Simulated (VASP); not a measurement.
# ZnCl3 (P6_3/mmc) in VASP: notebook

ZnCl3 is run at these levels: PBE; tasks: single point, relaxation of cell and atoms.

Program: VASP 6.6.1. These are calculated values, not measurements. Logs are shortened: lines on timing, memory, paths and dates and some standing lists are left out, and cuts for length are marked.

### Step 1. The cell of the first run

The structure is hexagonal, space group P6_3/mmc (No. 194). The conventional cell has a = 4.563 Å, b = 4.563 Å, c = 12.724 Å, α = 90.00°, β = 90.00°, γ = 120.00°. Within 2.9 Å of Zn (site symmetry -6m2) lie 5 Cl at 2.19 to 2.63 Å. Cl (site symmetry -6m2) has 3 Zn at 2.63 Å and 6 Cl at 3.43 Å within 3.5 Å. Cl (site symmetry 3m) has 1 Zn at 2.19 Å within 2.9 Å.

The cell was generated, and may not be a known phase.

### Step 2. Single point, PBE

File INCAR:

```
ALGO = Normal ; EDIFF = 1E-6
ENCUT = 520 ; GGA = PE
ISIF = 2 ; ISMEAR = 0
LASPH = T ; LCHARG = F
LREAL = F ; LWAVE = F
NBANDS = 43 ; NELM = 100
PREC = Accurate ; SIGMA = 0.1
```

File KPOINTS:

```
k-points
0
Gamma
  6 6 2
```

File POSCAR:

```
ZnCl3
1.0
    4.5631427519      0.0000000028      0.0000000000
   -2.2815713783      3.9517975429      0.0000000000
    0.0000000000      0.0000000000     12.7244717998
Zn Cl
2 6
Direct
    0.3333333333      0.6666666667      0.2500000000
    0.6666666667      0.3333333333      0.7500000000
    0.0000000000      0.0000000000      0.2500000000
    0.0000000000      0.0000000000      0.7500000000
    0.3333333333      0.6666666667      0.4222826912
    0.6666666667      0.3333333333     -0.0777173088
    0.3333333333      0.6666666667      1.0777173088
    0.6666666667      0.3333333333      0.5777173088
```

Potentials or basis: VASP PAW PBE potentials, release 64 (Zn, Cl).

The run is started by

```console
$ cat potpaw_PBE.64/Zn/POTCAR potpaw_PBE.64/Cl/POTCAR > POTCAR
$ mpirun -np 1 vasp_std > vasp.out
```

OUTCAR:

```text
EDIFF = 1E-6
   ENCUT = 520
   GGA = PE
   ISIF = 2
   ISMEAR = 0
   LASPH = T
   LREAL = F
   NELM = 100
   PREC = Accurate

 ion  position               nearest neighbor table
   1  0.333  0.667  0.250-   5 2.19   7 2.19   3 2.63   3 2.63   3 2.63
   2  0.667  0.333  0.750-   6 2.19   8 2.19   4 2.63   4 2.63   4 2.63
   3  0.000  0.000  0.250-   1 2.63   1 2.63   1 2.63
   4  0.000  0.000  0.750-   2 2.63   2 2.63   2 2.63
   5  0.333  0.667  0.422-   1 2.19
   6  0.667  0.333  0.922-   2 2.19
   7  0.333  0.667  0.078-   1 2.19
   8  0.667  0.333  0.578-   2 2.19

  LATTYP: Found a hexagonal cell.
 ALAT       =     4.5631427519
 C/A-ratio  =     2.7885324855

  Lattice vectors:

 A1 = (   4.5631427519,   0.0000000028,   0.0000000000)
 A2 = (  -2.2815713783,   3.9517975429,   0.0000000000)
 A3 = (   0.0000000000,   0.0000000000,  12.7244717998)

Analysis of symmetry for initial positions (statically):
=====================================================================
 Subroutine PRICEL returns:
 Original cell was already a primitive cell.

 Routine SETGRP: Setting up the symmetry group for a
 hexagonal supercell.

 Subroutine GETGRP returns: Found 24 space group operations
 (whereof 12 operations were pure point group operations)
 out of a pool of 24 trial point group operations.

The static configuration has the point symmetry D_3d.
 The point group associated with its full space group is D_6h.

Analysis of symmetry for dynamics (positions and initial velocities):
=====================================================================
 Subroutine PRICEL returns:
 Original cell was already a primitive cell.

 Routine SETGRP: Setting up the symmetry group for a
 hexagonal supercell.

 Subroutine GETGRP returns: Found 24 space group operations
 (whereof 12 operations were pure point group operations)
 out of a pool of 24 trial point group operations.

The dynamic configuration has the point symmetry D_3d.
 The point group associated with its full space group is D_6h.

 Subroutine INISYM returns: Found 24 space group operations
 (whereof 12 operations are pure point group operations),
 and found     1 'primitive' translations

----------------------------------------------------------------------------------------

                                     Primitive cell

  volume of cell :     229.4555

  direct lattice vectors                    reciprocal lattice vectors
     4.563142752  0.000000003  0.000000000     0.219147209  0.126524700  0.000000000
    -2.281571378  3.951797543  0.000000000    -0.000000000  0.253049401  0.000000000
     0.000000000  0.000000000 12.724471800     0.000000000  0.000000000  0.078588724

  length of vectors
     4.563142752  4.563142752 12.724471800     0.253049401  0.253049401  0.078588724

  position of ions in fractional coordinates (direct lattice)
     0.333333333  0.666666667  0.250000000
     0.666666667  0.333333333  0.750000000
     0.000000000  0.000000000  0.250000000
     0.000000000  0.000000000  0.750000000
     0.333333333  0.666666667  0.422282691
     0.666666667  0.333333333  0.922282691
     0.333333333  0.666666667  0.077717309
     0.666666667  0.333333333  0.577717309

  ion indices of the primitive-cell ions
   primitive index   ion index
                 1           1
                 2           2
                 3           3
                 4           4
                 5           5
                 6           6
                 7           7
                 8           8

----------------------------------------------------------------------------------------

 KPOINTS: k-points

Automatic generation of k-mesh.
 Grid dimensions read from file:
 generate k-points for:    6    6    2

 Generating k-lattice:

  Cartesian coordinates                     Fractional coordinates (reciprocal lattice)
     0.036524535  0.021087450  0.000000000     0.166666667 -0.000000000  0.000000000
    -0.000000000  0.042174900  0.000000000    -0.000000000  0.166666667  0.000000000
     0.000000000  0.000000000  0.039294362     0.000000000  0.000000000  0.500000000

  Length of vectors
     0.042174900  0.042174900  0.039294362

  Shift w.r.t. Gamma in fractional coordinates (k-lattice)
     0.000000000  0.000000000  0.000000000

 Subroutine IBZKPT returns following result:
 ===========================================

 Found     14 irreducible k-points:

 Following reciprocal coordinates:
            Coordinates               Weight
  0.000000  0.000000  0.000000      1.000000
  0.166667 -0.000000  0.000000      6.000000
  0.333333  0.000000  0.000000      6.000000
  0.500000  0.000000  0.000000      3.000000
  0.166667  0.166667  0.000000      6.000000
  0.333333  0.166667  0.000000     12.000000
  0.333333  0.333333  0.000000      2.000000
  0.000000  0.000000  0.500000      1.000000
  0.166667 -0.000000  0.500000      6.000000
  0.333333  0.000000  0.500000      6.000000
  0.500000  0.000000  0.500000      3.000000
  0.166667  0.166667  0.500000      6.000000
  0.333333  0.166667  0.500000     12.000000
  0.333333  0.333333  0.500000      2.000000
   k-points           NKPTS =     14   k-points in BZ     NKDIM =     14   number of bands    NBANDS=     43
   number of dos      NEDOS =    301   number of ions     NIONS =      8
   total plane-waves  NPLWV = 124416
   dimension x,y,z NGX =    36 NGY =   36 NGZ =   96
   dimension x,y,z NGXF=    72 NGYF=   72 NGZF=  192
   ions per type =               2   6
   NGX,Y,Z   is equivalent  to a cutoff of  13.12, 13.12, 12.54 a.u.
   NGXF,Y,Z  is equivalent  to a cutoff of  26.23, 26.23, 25.08 a.u.
 SYSTEM =  unknown system
   PREC   = accura    normal or accurate (medium, high low for compatibility)
   ISTART =      0    job   : 0-new  1-cont  2-samecut
   ICHARG =      2    charge: 1-file 2-atom 10-const
   ISPIN  =      1    spin polarized calculation?
   LNONCOLLINEAR =      F non collinear calculations
   LSORBIT =      F    spin-orbit coupling
   LASPH  =      T    aspherical Exc in radial PAW
   ENCUT  =  520.0 eV  38.22 Ry    6.18 a.u.   8.48  8.48 23.66*2*pi/ulx,y,z
   NELM   =    100;   NELMIN=  2; NELMDL= -5     # of ELM steps
   EDIFF  = 0.1E-05   stopping-criterion for ELM
   LREAL  =      F    real-space projection
   EDIFFG = 0.1E-04   stopping-criterion for IOM
   NSW    =      0    number of steps for IOM
   IBRION =     -1    ionic relax: 0-MD 1-quasi-New 2-CG
   NFREE  =      0    steps in history (QN), initial steepest desc. (CG)
   ISIF   =      2    stress and relaxation
   ISYM   =      2    0-nonsym 1-usesym 2-fastsym
   POTIM  = 0.5000    time-step for ionic-motion
   TEBEG  =    0.0;   TEEND  =   0.0 temperature during run
   PSTRESS=    0.0 pullay stress
   NELECT =      66.0000    total number of electrons
   NUPDOWN=      -1.0000    fix difference up-down
   EMIN   =  10.00;   EMAX   =-10.00  energy-range for DOS
   EFERMI =   0.00;   METHOD = LEGACY
   ISMEAR =     0;   SIGMA  =   0.10  broadening in eV -4-tet -1-fermi 0-gaus
   EFERMI_NEDOS =   21; number of points for ismear=-14 and -15
   IALGO  =     38    algorithm
   IMIX   =      4    mixing-type and parameters
     AMIX     =   0.40;   BMIX     =  1.00
     AMIX_MAG =   1.60;   BMIX_MAG =  1.00
  volume/ion in A,a.u.               =      28.68       193.56
  Fermi-wavevector in a.u.,A,eV,Ry     =   1.080662  2.042156 15.889304  1.167831
  Thomas-Fermi vector in A             =   2.216659
   LORBIT       =      0    0 simple, 1 ext, 2 COOP (PROOUT), +10 PAW based schemes
   GGA     = PE    functional components
   LHFCALC =     F    Hartree Fock is set to
   AEXX    =    0.0000 exact exchange contribution
   IVDW    =     0    specifies the selected vdW correction
   LEPSILON=     F    determine dielectric tensor
   LRPA    =     F    only Hartree local field effects (RPA)
 non-spin polarized calculation
 Gauss-broadening in eV      SIGMA  =   0.10
  energy-cutoff  :      520.00
  volume of cell :      229.46
 maximum number of plane-waves:      6233
 NGX is ok and might be reduce to    36

 number of electron      66.0000015 magnetization

 Free energy of the ion-electron system (eV)
  ---------------------------------------------------
  ext. energy  EPLUGINS =         0.00000000
  ---------------------------------------------------
  free energy    TOTEN  =       -17.20340438 eV

  energy without entropy =      -17.13002822  energy(sigma->0) =      -17.16671630

 E-fermi :  -1.4580     XC(G=0):  -7.7039

 val. band max:       -1.4593886066   @ k =   0.1667   0.1667   0.5000
 cond. band min:      -1.4383054142   @ k =   0.5000   0.0000   0.0000
 fundamental gap:      0.0210831924
 Fermi energy:        -1.4579820271

 k-point     1 :       0.0000    0.0000    0.0000
  band No.  band energies     occupation
      1     -15.4485      2.00000
      2     -15.2871      2.00000
      3     -14.9287      2.00000
      4     -14.6627      2.00000
      5     -14.4495      2.00000
      6     -14.3792      2.00000
[... 35 lines left out ...]
     42       6.6863      0.00000
     43       6.8832      0.00000

 k-point     2 :       0.1667   -0.0000    0.0000
  band No.  band energies     occupation
      1     -15.3811      2.00000
      2     -15.2366      2.00000
      3     -14.8916      2.00000
      4     -14.6822      2.00000
      5     -14.4680      2.00000
      6     -14.4350      2.00000
[... 35 lines left out ...]
     42       7.0381      0.00000
     43       7.5712      0.00000

 k-point     3 :       0.3333    0.0000    0.0000
  band No.  band energies     occupation
      1     -15.2083      2.00000
      2     -15.1150      2.00000
      3     -14.8001      2.00000
      4     -14.7443      2.00000
      5     -14.5817      2.00000
      6     -14.5221      2.00000
[... 35 lines left out ...]
     42       7.5965      0.00000
     43       7.6165      0.00000

 k-point     4 :       0.5000    0.0000    0.0000
  band No.  band energies     occupation
      1     -15.0669      2.00000
      2     -15.0329      2.00000
      3     -14.8097      2.00000
      4     -14.7311      2.00000
      5     -14.6967      2.00000
      6     -14.5724      2.00000
[... 403 lines left out ...]
     42       7.4576      0.00000
     43       8.0263      0.00000

 k-point    13 :       0.3333    0.1667    0.5000
  band No.  band energies     occupation
      1     -15.0522      2.00000
      2     -15.0522      2.00000
      3     -14.7849      2.00000
      4     -14.7849      2.00000
      5     -14.6177      2.00000
      6     -14.6177      2.00000
[... 35 lines left out ...]
     42       7.8079      0.00000
     43       8.1842      0.00000

 k-point    14 :       0.3333    0.3333    0.5000
  band No.  band energies     occupation
      1     -14.9501      2.00000
      2     -14.9501      2.00000
      3     -14.8420      2.00000
      4     -14.8420      2.00000
      5     -14.6470      2.00000
      6     -14.6470      2.00000
[... 35 lines left out ...]
     42       8.2744      0.00000
     43       8.4020      0.00000

------------------------ aborting loop because EDIFF is reached ----------------------------------------

  FORCE on cell =-STRESS in cart. coord.  units (eV):
  Direction    XX          YY          ZZ          XY          YZ          ZX
  --------------------------------------------------------------------------------------
  -------------------------------------------------------------------------------------
  Total       -0.1539319     -0.1539319      0.3674490     -0.0000000     -0.0000000      0.0000000
  in kB       -1.0748322     -1.0748322      2.5657190     -0.0000000     -0.0000000      0.0000000
  external PRESSURE =       0.1386849 kB  Pullay stress =       0.0000000 kB

 VOLUME and BASIS-vectors are now :
 -----------------------------------------------------------------------------
  energy-cutoff  :      520.00
  volume of cell :      229.46
      direct lattice vectors                 reciprocal lattice vectors
     4.563142752  0.000000003  0.000000000     0.219147209  0.126524700  0.000000000
    -2.281571378  3.951797543  0.000000000    -0.000000000  0.253049401  0.000000000
     0.000000000  0.000000000 12.724471800     0.000000000  0.000000000  0.078588724

 POSITION                                       TOTAL-FORCE (eV/Angst)
 -----------------------------------------------------------------------------------
     -0.00000      2.63453      3.18112         0.000000     -0.000000      0.000000
      2.28157      1.31727      9.54335        -0.000000     -0.000000      0.000000
      0.00000      0.00000      3.18112        -0.000000     -0.000000      0.000000
      0.00000      0.00000      9.54335        -0.000000      0.000000      0.000000
     -0.00000      2.63453      5.37332         0.000000      0.000000      0.010137
      2.28157      1.31727     11.73556        -0.000000      0.000000      0.010137
     -0.00000      2.63453      0.98891         0.000000      0.000000     -0.010137
      2.28157      1.31727      7.35115        -0.000000      0.000000     -0.010137
 -----------------------------------------------------------------------------------
    total drift:                                0.000000     -0.000000      0.000000

  FREE ENERGIE OF THE ION-ELECTRON SYSTEM (eV)
  ---------------------------------------------------
  free  energy   TOTEN  =       -17.2034043770 eV

  energy  without entropy=      -17.1300282205  energy(sigma->0) =      -17.16671630
```

Run time: 5.2 min. Hardware: 1 thread of Intel Xeon 8259CL, shared host; peak memory 0.39 GiB.

Results:

* Free energy: -17.2034 eV
* Pressure: 0.0 GPa
* Largest force: 0.010 eV/Å
* Band gap on the k mesh: zero (bands 33 and 34 overlap by 0.39 eV)

Forces in eV/Å, atoms in the order of the input:
```
Zn   0.000  0.000  0.000
Zn   0.000  0.000  0.000
Cl   0.000  0.000  0.000
Cl   0.000  0.000  0.000
Cl   0.000  0.000  0.010
Cl   0.000  0.000  0.010
Cl   0.000  0.000 -0.010
Cl   0.000  0.000 -0.010
```

Stress tensor (GPa, compression positive):
```
-0.11  0.00  0.00
 0.00 -0.11  0.00
 0.00  0.00  0.26
```

### Step 3. Single point, PBE

This run uses another cell than the first one, of 21.02 Å³/atom.

File INCAR:

```
SYSTEM = ZnCl3
ALGO = Normal ; EDIFF = 1E-6
ENCUT = 520 ; GGA = PE
ISIF = 2 ; ISMEAR = 0
LASPH = .TRUE. ; LCHARG = .FALSE.
LREAL = .FALSE. ; LWAVE = .FALSE.
NBANDS = 43 ; NELM = 100
PREC = Accurate ; SIGMA = 0.1
```

File KPOINTS:

```
k-points
0
G
  6 6 2
  0 0 0
```

File POSCAR:

```
ZnCl3
1.0
    4.7841819100      0.0000000000      0.0000000000
   -2.3920909600      4.1432230700      0.0000000000
    0.0000000000      0.0000000000      8.4818919900
Zn Cl
2 6
Direct
    0.3333333300      0.6666666700      0.2500000000
    0.6666666700      0.3333333300      0.7500000000
    0.0000000000      0.0000000000      0.2500000000
    0.0000000000      0.0000000000      0.7500000000
    0.3333333300      0.6666666700      0.5699999900
    0.6666666700      0.3333333300      0.0699999900
    0.3333333300      0.6666666700      0.9300000100
    0.6666666700      0.3333333300      0.4300000100
```

Potentials or basis: VASP PAW PBE potentials, release 64 (Zn, Cl).

The run is started by

```console
$ cat potpaw_PBE.64/Zn/POTCAR potpaw_PBE.64/Cl/POTCAR > POTCAR
$ mpirun -np 1 vasp_std > vasp.out
```

OUTCAR:

```text
SYSTEM = ZnCl3
   EDIFF = 1E-6
   ENCUT = 520
   GGA = PE
   ISIF = 2
   ISMEAR = 0
   LASPH = .TRUE.
   LREAL = .FALSE.
   NELM = 100
   PREC = Accurate

 ion  position               nearest neighbor table
   1  0.333  0.667  0.250-   5 2.71   7 2.71   3 2.76   3 2.76   3 2.76
   2  0.667  0.333  0.750-   6 2.71   8 2.71   4 2.76   4 2.76   4 2.76
   3  0.000  0.000  0.250-   1 2.76   1 2.76   1 2.76
   4  0.000  0.000  0.750-   2 2.76   2 2.76   2 2.76
   5  0.333  0.667  0.570-   1 2.71
   6  0.667  0.333  0.070-   2 2.71
   7  0.333  0.667  0.930-   1 2.71
   8  0.667  0.333  0.430-   2 2.71

  LATTYP: Found a hexagonal cell.
 ALAT       =     4.7841819100
 C/A-ratio  =     1.7729033196

  Lattice vectors:

 A1 = (   4.7841819100,   0.0000000000,   0.0000000000)
 A2 = (  -2.3920909600,   4.1432230700,   0.0000000000)
 A3 = (   0.0000000000,   0.0000000000,   8.4818919900)

Analysis of symmetry for initial positions (statically):
=====================================================================
 Subroutine PRICEL returns:
 Original cell was already a primitive cell.
[... 180 lines left out ...]

 k-point     1 :       0.0000    0.0000    0.0000
  band No.  band energies     occupation
      1     -13.4649      2.00000
      2     -12.7182      2.00000
      3     -12.6738      2.00000
      4     -11.9136      2.00000
      5     -11.4804      2.00000
      6     -11.3979      2.00000
[... 633 lines left out ...]
     42      10.1464      0.00000
     43      10.8456      0.00000

------------------------ aborting loop because EDIFF is reached ----------------------------------------

  FORCE on cell =-STRESS in cart. coord.  units (eV):
  Direction    XX          YY          ZZ          XY          YZ          ZX
  --------------------------------------------------------------------------------------
  -------------------------------------------------------------------------------------
  Total       -0.0884164     -0.0884164     -4.7773651      0.0000000      0.0000000      0.0000000
  in kB       -0.8425675     -0.8425675    -45.5260822      0.0000000      0.0000000      0.0000000
  external PRESSURE =     -15.7370724 kB  Pullay stress =       0.0000000 kB

 VOLUME and BASIS-vectors are now :
 -----------------------------------------------------------------------------
  energy-cutoff  :      520.00
  volume of cell :      168.13
      direct lattice vectors                 reciprocal lattice vectors
     4.784181910  0.000000000  0.000000000     0.209022152  0.120678996  0.000000000
    -2.392090960  4.143223070  0.000000000     0.000000000  0.241357992  0.000000000
     0.000000000  0.000000000  8.481891990     0.000000000  0.000000000  0.117898224

 POSITION                                       TOTAL-FORCE (eV/Angst)
 -----------------------------------------------------------------------------------
     -0.00000      2.76215      2.12047        -0.000000      0.000000      0.000000
      2.39209      1.38107      6.36142         0.000000     -0.000000      0.000000
      0.00000      0.00000      2.12047         0.000000     -0.000000      0.000000
      0.00000      0.00000      6.36142        -0.000000      0.000000      0.000000
     -0.00000      2.76215      4.83468         0.000000     -0.000000     -0.984743
      2.39209      1.38107      0.59373        -0.000000      0.000000     -0.984743
     -0.00000      2.76215      7.88816         0.000000     -0.000000      0.984743
      2.39209      1.38107      3.64721        -0.000000      0.000000      0.984743
 -----------------------------------------------------------------------------------
    total drift:                               -0.000012      0.000007     -0.000000

  FREE ENERGIE OF THE ION-ELECTRON SYSTEM (eV)
  ---------------------------------------------------
  free  energy   TOTEN  =       -14.2100007551 eV

  energy  without entropy=      -14.1606452875  energy(sigma->0) =      -14.18532302
```

stdout:

```text
POSCAR found type information on POSCAR ZnCl
 POSCAR found :  2 types and       8 ions
 scaLAPACK will be used
 LDA part: xc-table for (Slater+PW92), standard interpolation
 POSCAR, INCAR and KPOINTS ok, starting setup
 FFT: planning ... GRIDC
 FFT: planning ... GRID_SOFT
 FFT: planning ... GRID
 WAVECAR not read
 entering main loop
```

Wall time 3.5 min (1 thread of Intel Xeon 8259CL, shared host); peak memory 0.3 GiB.

Results:

```
Free energy            : -14.2100 eV
Pressure               : -1.6 GPa
Largest force          : 0.985 eV/Å
Band gap on the k mesh : zero (bands 33 and 34 overlap by 0.62 eV)
```

Forces on the atoms (eV/Å):
```
Zn   0.000  0.000  0.000
Zn   0.000  0.000  0.000
Cl   0.000  0.000  0.000
Cl   0.000  0.000  0.000
Cl   0.000  0.000 -0.985
Cl   0.000  0.000 -0.985
Cl   0.000  0.000  0.985
Cl   0.000  0.000  0.985
```

Caveat: the k points lie up to 0.37 Å⁻¹ apart, too coarse for converged energies and pressures of a metal.

(Continued in part 2 of 2.)

The gap in the log of VASP goes by the Fermi energy; the results here count the filled bands.